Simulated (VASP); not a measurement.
Wanted: the native input for a VASP 6.6.1 run.

- Task: single point
- Functional: r2SCAN
- Potentials or basis: VASP PAW PBE potentials, release 64 (Hf_pv, F, Rb_sv)
- Cutoff: 580 eV
- k mesh: 4 × 3 × 1, shifted
- Occupations: fermi-dirac, width 0.1 eV
- Spin: no spin polarisation
- Dipole correction: no
- Further INCAR settings: ALGO = Normal; EDIFF = 1e-06; NBANDS = 45

System: Rb2HfF6, a slab with vacuum.

```
Hf F Rb
1.0
    -4.83475    0.00000    0.00000
     0.03758    6.11444    0.00000
     0.00000    0.00000  -15.24726
Hf F Rb
1 6 2
Direct
  0.99259 0.08334 0.96813
  0.83281 0.30284 0.91152
  0.74472 0.75227 0.90729
  0.79042 0.55719 0.74160
  0.22759 0.30826 0.68596
  0.18766 0.00280 0.84941
  0.21992 0.80137 0.68010
  0.27777 0.52214 0.86332
  0.61649 0.02102 0.74149
```

These files were run (other wordings do the same):

POSCAR

```
Rb2HfF6
1.0
   -4.8347470000      0.0000000000      0.0000000000
    0.0375770000      6.1144420000      0.0000000000
    0.0000000000      0.0000000000    -15.2472640000
Hf F Rb
1 6 2
Direct
    0.9925890000      0.0833360000      0.9681290000
    0.8328080000      0.3028450000      0.9115230000
    0.7447150000      0.7522670000      0.9072950000
    0.7904220000      0.5571920000      0.7416010000
    0.2275890000      0.3082550000      0.6859560000
    0.1876620000      0.0028000000      0.8494110000
    0.2199240000      0.8013750000      0.6800980000
    0.2777710000      0.5221380000      0.8633220000
    0.6164870000      0.0210160000      0.7414930000
```

INCAR.step1

```
SYSTEM = Rb2HfF6
PREC = Accurate
ENCUT = 580
ISMEAR = -1
SIGMA = 0.1
LREAL = .FALSE.
LASPH = .TRUE.
NELM = 120
NBANDS = 45
GGA = PE
ALGO = Normal
EDIFF = 1E-5
LWAVE = .TRUE.
LCHARG = .FALSE.
GGA_COMPAT = .FALSE.
NELMDL = -8
```

INCAR.step2

```
SYSTEM = Rb2HfF6
PREC = Accurate
ENCUT = 580
EDIFF = 1E-6
ISMEAR = -1
SIGMA = 0.1
LREAL = .FALSE.
LASPH = .TRUE.
NELM = 120
ALGO = Normal
ISIF = 2
LWAVE = .FALSE.
LCHARG = .FALSE.
METAGGA = R2SCAN
LMIXTAU = .TRUE.
NBANDS = 45
ISTART = 1
GGA_COMPAT = .FALSE.
```

KPOINTS

```
Automatic mesh
0
Gamma
  4 3 1
  0.5 0.5 0
```

Potentials or basis: VASP PAW PBE potentials, release 64 (Hf_pv, F, Rb_sv).

Run with:

```bash
$ cat potpaw_PBE.64/Hf_pv/POTCAR potpaw_PBE.64/F/POTCAR potpaw_PBE.64/Rb_sv/POTCAR > POTCAR
$ cp INCAR.step1 INCAR
$ mpirun -np 1 vasp_std > vasp.out
$ cp INCAR.step2 INCAR
$ mpirun -np 1 vasp_std > vasp.out
```

Results of the run:

```json
{
  "Largest force": "6.496 eV/Å",
  "Band gap on the k mesh": "zero (bands 35 and 36 overlap by 0.03 eV)"
}
```

Caveat: there is no dipole correction, which matters where the two faces differ; the PAW data sets were made with another functional, which shifts forces and pressure a little; spin-orbit coupling is left out, which moves the levels of the heavy elements.

It took 19 min on 1 thread of Intel(R) Xeon(R) Platinum 8259CL CPU @ 2.50GHz (Skylake/Cascade Lake), with other jobs on the host, peak memory 0.64 GiB.
